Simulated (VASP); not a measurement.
# VN (Fm-3m) in VASP: a series of runs, part 2 of 2

VASP 6.6.1. The steps go on from the part before.

## Step 4: Relaxation of cell and atoms, PBE

This run uses another cell than the first one, of 9.16 Å³/atom, 1.050 times its volume.

Contents of INCAR:

```
SYSTEM = VN
  PREC = Accurate
  ENCUT = 600
  EDIFF = 1E-7
  ISMEAR = 0
  SIGMA = 0.1
  LREAL = .False.
  LASPH = .True.
  NELM = 120
  ALGO = Normal
  ISIF = 3
  LWAVE = .False.
  LCHARG = .False.
  GGA = PE
  IBRION = 2
  NSW = 100
  EDIFFG = -0.05
  GGA_COMPAT = .False.
  NELMIN = 4
```

Contents of KPOINTS:

```
Automatic mesh
0
Gamma
  8 8 8
  0 0 0
```

Contents of POSCAR:

```
VN
1.0
    0.0000000000      2.0920707581      2.0920707581
    2.0920707581      0.0000000000      2.0920707581
    2.0920707581      2.0920707581      0.0000000000
V N
1 1
Direct
    0.5000000000      0.5000000000      0.5000000000
    0.0000000000      0.0000000000      0.0000000000
```

Potentials or basis: VASP PAW PBE potentials, release 64 (V_sv, N).

Run with:

```sh
cat potpaw_PBE.64/V_sv/POTCAR potpaw_PBE.64/N/POTCAR > POTCAR
mpirun -np 1 vasp_std > vasp.out
```

OUTCAR:

```text
SYSTEM = VN
   PREC = Accurate
   ENCUT = 600
   EDIFF = 1E-7
   ISMEAR = 0
   LREAL = .False.
   LASPH = .True.
   NELM = 120
   ISIF = 3
   GGA = PE
   IBRION = 2
   NSW = 100
   EDIFFG = -0.05
   NELMIN = 4

 ion  position               nearest neighbor table
   1  0.500  0.500  0.500-   2 2.09   2 2.09   2 2.09   2 2.09   2 2.09   2 2.09
   2  0.000  0.000  0.000-   1 2.09   1 2.09   1 2.09   1 2.09   1 2.09   1 2.09

  LATTYP: Found a face centered cubic cell.
 ALAT       =     4.1841415162

  Lattice vectors:

 A1 = (   0.0000000000,   2.0920707581,   2.0920707581)
 A2 = (   2.0920707581,   0.0000000000,   2.0920707581)
 A3 = (   2.0920707581,   2.0920707581,   0.0000000000)

Analysis of symmetry for initial positions (statically):
[... 258 lines left out ...]
 val. band max:       11.9806314723   @ k =   0.2500   0.0000   0.0000
 cond. band min:      12.0355422789   @ k =  -0.3750   0.2500   0.0000
 fundamental gap:      0.0549108066
 Fermi energy:        12.0201085064

 k-point     1 :       0.0000    0.0000    0.0000
  band No.  band energies     occupation
      1     -53.4543      2.00000
      2     -27.0882      2.00000
      3     -27.0882      2.00000
      4     -27.0882      2.00000
      5      -5.9938      2.00000
      6       9.7527      2.00000
      7       9.7527      2.00000
      8       9.7527      2.00000
      9      10.4438      2.00000
     10      10.4438      2.00000
     11      10.4438      2.00000
     12      11.5082      2.00000
     13      11.5082      2.00000
[... 354 lines left out ...]
  band No.  band energies     occupation
      1     -53.3688      2.00000
      2     -27.5030      2.00000
      3     -27.2586      2.00000
      4     -27.1765      2.00000
      5      -3.5105      2.00000
      6       4.0630      2.00000
      7       5.8400      2.00000
      8       6.2411      2.00000
      9      12.0987      0.26646
     10      12.3830      0.00000
     11      13.2292      0.00000
     12      15.3839      0.00000
     13      16.0295      0.00000

 [... further k-points ...]
[... 5 lines left out ...]
  --------------------------------------------------------------------------------------
  -------------------------------------------------------------------------------------
  Total       -0.0261275     -0.0261275     -0.0261275      0.0000000     -0.0000000     -0.0000000
  in kB       -2.3937592     -2.3937592     -2.3937592      0.0000000     -0.0000000     -0.0000000
  external PRESSURE =      -2.3937592 kB  Pullay stress =       0.0000000 kB
[... 17 lines left out ...]
  FREE ENERGIE OF THE ION-ELECTRON SYSTEM (eV)
  ---------------------------------------------------
  free  energy   TOTEN  =       -19.3067113118 eV

  energy  without entropy=      -19.2938733600  energy(sigma->0) =      -19.30029234

 reached required accuracy - stopping structural energy minimisation
```

OSZICAR:

```text
N       E                     dE             d eps       ncg     rms          rms(c)
DAV:   1     0.181020231364E+03    0.18102E+03   -0.12457E+04   754   0.178E+03
DAV:   2    -0.147547368256E+02   -0.19577E+03   -0.19003E+03   809   0.468E+02
DAV:   3    -0.244801243617E+02   -0.97254E+01   -0.94880E+01   889   0.103E+02
[... 32 lines left out ...]
DAV:   7    -0.193067075371E+02    0.70150E-03   -0.20940E-03   759   0.762E-01    0.441E-02
DAV:   8    -0.193067115720E+02   -0.40348E-05   -0.68328E-05   754   0.105E-01    0.207E-02
DAV:   9    -0.193067126571E+02   -0.10851E-05   -0.14740E-05   849   0.306E-02    0.101E-02
DAV:  10    -0.193067113716E+02    0.12854E-05   -0.49252E-06   900   0.236E-02    0.533E-03
DAV:  11    -0.193067113118E+02    0.59800E-07   -0.44971E-07   738   0.861E-03
   3 F= -.19306711E+02 E0= -.19300292E+02  d E =-.363588E-01
```

It took 9.6 s on 1 thread of Intel Xeon 6975P-C (Granite Rapids), shared host; peak memory 0.14 GiB.

Results:

```yaml
Free_energy: -19.3067 eV
Relaxed_volume: 8.74 Å³/atom
Relaxed_cell: a = 2.913 Å, b = 2.913 Å, c = 2.913 Å, α = 60.00°, β = 60.00°, γ = 60.00°
Space_group_after_relaxing_to_0.05_Å: Fm-3m (No. 225)
Energy_gained_by_relaxing: 18.2 meV/atom
Ionic_steps: 3
Pressure_after_relaxing: -0.2 GPa
```

Step by step:
```csv
step,energy change (eV),largest force (eV/Å),pressure (GPa),volume (Å³)
1,0.0000,0.0000,-13.33,18.31
2,0.0409,0.0000,23.73,16.37
3,-0.0364,0.0000,-0.24,17.49
```

Final structure:
```yaml
crystal:
  lattice:
    - [0.00000, 2.06015, 2.06015]
    - [2.06015, 0.00000, 2.06015]
    - [2.06015, 2.06015, 0.00000]
  atoms:
    - { symbol: V, position: [0.50000, 0.50000, 0.50000] }
    - { symbol: N, position: [0.00000, 0.00000, 0.00000] }
```

Levels at points of the mesh, in eV from the Fermi level:
```csv
k point,band 5,band 6,band 7,band 8,band 9,band 10,band 11,band 12,band 13
"(0.00, 0.00, 0.00)",-18.01,-2.27,-2.27,-2.27,-1.58,-1.58,-1.58,-0.51,-0.51
"(0.50, 0.00, 0.00)",-15.29,-8.94,-6.13,-6.13,0.55,0.55,1.42,4.96,4.96
"(0.50, 0.50, 0.00)",-16.22,-6.71,-3.86,-3.70,-3.70,0.46,1.17,1.17,2.65
```

Caveat: the bands computed are all filled at some k points, so no gap is given; the run has no spin polarisation.

## Step 5: Summary

```tsv
task	cell	gap on the mesh (eV)	pressure (GPa)
single point	a = 2.911 Å, angles 60.0°, 2 atoms	none	0.7
single point	a = 2.959 Å, angles 60.0°, 2 atoms	none	-13.4
relaxation of cell and atoms	relaxed from a = 2.959 Å, angles 60.0°, 2 atoms	-	-0.2
```

Alike in all rows: level PBE; potentials or basis VASP PAW PBE potentials, release 64 (V_sv, N); no spin polarisation; k mesh 8 × 8 × 8; cutoff (eV) 600; smearing gaussian 0.1 eV.

Caveats: the run has no spin polarisation; the bands computed are all filled at some k points, so no gap is given (some runs).

Total energies depend on the potentials used, so only differences within one code and one set of settings carry meaning.
